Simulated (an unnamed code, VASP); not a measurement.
CdS in VASP and in the unnamed code

File INCAR:

```
SYSTEM = CdS
  ALGO = Normal
  EDIFF = 1E-7
  ENCUT = 520
  GGA = CA
  ISIF = 2
  ISMEAR = 0
  LASPH = .True.
  LCHARG = .True.
  LELF = .True.
  LREAL = .False.
  LVHAR = .True.
  LWAVE = .False.
  NBANDS = 26
  NELM = 100
  PREC = Accurate
  SIGMA = 0.1
```

The input KPOINTS:

```
k-points
0
Gamma
  6 6 4
  0 0 0
```

Contents of POSCAR:

```
CdS
1.0
    4.1688381000      0.0000000000      0.0000000000
   -2.0844190500      3.6103197000      0.0000000000
    0.0000000000      0.0000000000      6.7796174100
Cd S
2 2
Direct
    0.6666666700      0.3333333300      0.5002243700
    0.3333333300      0.6666666700      0.0002243700
    0.6666666700      0.3333333300      0.8767756300
    0.3333333300      0.6666666700      0.3767756300
```

Input for the unnamed code:

```yaml
crystal:
  lattice:
    - [4.1688381, 0.0, 0.0]
    - [-2.08441905, 3.6103197, 0.0]
    - [0.0, 0.0, 6.77961741]
  atoms:
    - { symbol: Cd, position: [0.66666667, 0.33333333, 0.50022437] }
    - { symbol: Cd, position: [0.33333333, 0.66666667, 0.00022437] }
    - { symbol: S, position: [0.66666667, 0.33333333, 0.87677563] }
    - { symbol: S, position: [0.33333333, 0.66666667, 0.37677563] }
basis:
  ecutwfc: 600.0
kpoints:
  mp_grid: { grid: [6, 6, 4] }
hamiltonian:
  xc: lda
  pseudopotentials: { kind: paw, paw: { folder: soft_1 } }
scf:
  occupations: { method: gaussian, width: 0.1 }
output:
  forces: true
  stress: true
  eigenvalues: true
```

Alike in both runs: task single point; functional LDA; k mesh 6 × 6 × 4; occupations gaussian, width 0.1 eV; no spin polarisation.

```csv
,VASP,unnamed code
version,VASP 6.6.1,unnamed code
potentials or method,"VASP PAW LDA potentials, release 64 (Cd, S), cutoff 520 eV","scalar-relativistic, plane waves, PAW"
valence electrons in the cell,36,52
```

The unnamed code gave:

* gap on the k mesh at the Fermi level (eV): 0.88
* least direct gap on the mesh (eV): 0.88
* pressure (GPa): -3.9

Problem. Which values does VASP return?

Solution. gap on the k mesh at the Fermi level (eV): 0.90; least direct gap on the mesh (eV): 0.90; pressure (GPa): -3.5.

LDA's correlation is that of Perdew and Zunger in VASP and of Perdew and Wang (1992) in the unnamed code. VASP's potentials hold 36 valence electrons a cell and the unnamed code's 52, so a difference there can come from the potentials and not from the codes.

Run times:

|  | VASP | unnamed code |
| --- | --- | --- |
| wall time | not given | 6 s |
| run on | 1 core | 2 threads |
| processor | Intel Xeon 6975P-C (Granite Rapids) | Intel Xeon Platinum 8259CL (Skylake/Cascade Lake) |
| launch command | `mpirun -np 1 vasp_std > vasp.out` | `dft run input.yaml --threads 2 --pin off --max-ram 6144MiB --backend cpu --events-out ev --progress --plain --runs-dir out` |

Each run was timed once on a shared host, so it is rough. A run may also have computed things that aren't shown. The unnamed code was a development build.
